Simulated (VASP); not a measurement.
Sb:

```
Sb
1.0
    -1.89413    1.89413    1.89413
     1.89413   -1.89413    1.89413
     1.89413    1.89413   -1.89413
Sb
1
Direct
  0.00000 0.00000 0.00000
```

This isn't the form of Sb at room conditions, which is rhombohedral.

| Quantity | Value |
| --- | --- |
| Program | VASP 6.6.1 |
| Task | relaxation of cell and atoms |
| Functional | RPBE |
| Potentials or basis | VASP PAW PBE potentials, release 64 (Sb) |
| Cutoff | 500 eV |
| k mesh | 12 × 12 × 12 |
| Occupations | fermi-dirac, width 0.1 eV |
| Spin | no spin polarisation |

At the start: pressure 1.3 GPa; volume 27.18 Å³/atom.

Where does the relaxation end?

Over 3 steps the energy falls by 2.3 meV/atom and the volume is 27.76 Å³/atom (+2.1 %); space group Im-3m (No. 229, to 0.1 Å) before and after.

The path:
```tsv
step	energy change (eV)	largest force (eV/Å)	pressure (GPa)	volume (Å³)
1	0.0000	0.0000	1.28	27.18
2	-0.0018	0.0000	-0.56	28.04
3	-0.0023	0.0000	0.01	27.76
```

Final structure:
```
Sb
1.0
    -1.90754    1.90754    1.90754
     1.90754   -1.90754    1.90754
     1.90754    1.90754   -1.90754
Sb
1
Direct
  0.00000 0.00000 0.00000
```

Caveat: the PAW data sets were made with another functional, which shifts forces and pressure a little; an odd number of electrons without spin polarisation forces a metal; a magnetic or distorted state may lie lower.

Time and hardware: the RPBE cell relaxation behind this took 14 s of wall time on one MPI rank of Intel Xeon 8481C. Launch command: `mpirun -np 1 vasp_std > vasp.out`. The host was shared with other jobs.
